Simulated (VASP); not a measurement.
A run of VASP 6.6.1:

INCAR

```
SYSTEM = ZrH2
PREC = Accurate
ENCUT = 500
EDIFF = 1E-6
ISMEAR = -1
SIGMA = 0.1
LREAL = .False.
LASPH = .True.
NELM = 120
ALGO = Normal
ISIF = 2
LWAVE = .False.
LCHARG = .False.
NBANDS = 14
GGA_COMPAT = .False.
```

File KPOINTS:

```
regular mesh
0
Gamma
  9 9 9
  0 0 0
```

POSCAR

```
ZrH2
1.0
    0.0000000000      2.2529007936      2.2529007936
    2.2529007936      0.0000000000      2.2529007936
    2.2529007936      2.2529007936      0.0000000000
Zr H
1 2
Direct
    0.0000000000      0.0000000000      0.0000000000
    0.7500000000      0.7500000000      0.7500000000
    0.2500000000      0.2500000000      0.2500000000
```

Potentials or basis: VASP PAW LDA potentials, release 64 (Zr_sv, H).

Command:

```console
$ cat potpaw_LDA.64/Zr_sv/POTCAR potpaw_LDA.64/H/POTCAR > POTCAR
$ mpirun -np 1 vasp_std > vasp.out
```

Hardware: 1 thread of Intel(R) Xeon(R) Platinum 8559C (Emerald Rapids) (shared host).

How long does it take, and how much memory?

Wall time 4.7 s on 1 thread of Intel(R) Xeon(R) Platinum 8559C (Emerald Rapids) (shared host), peak memory 0.13 GiB. Counts: scf iterations 11, k points 35.
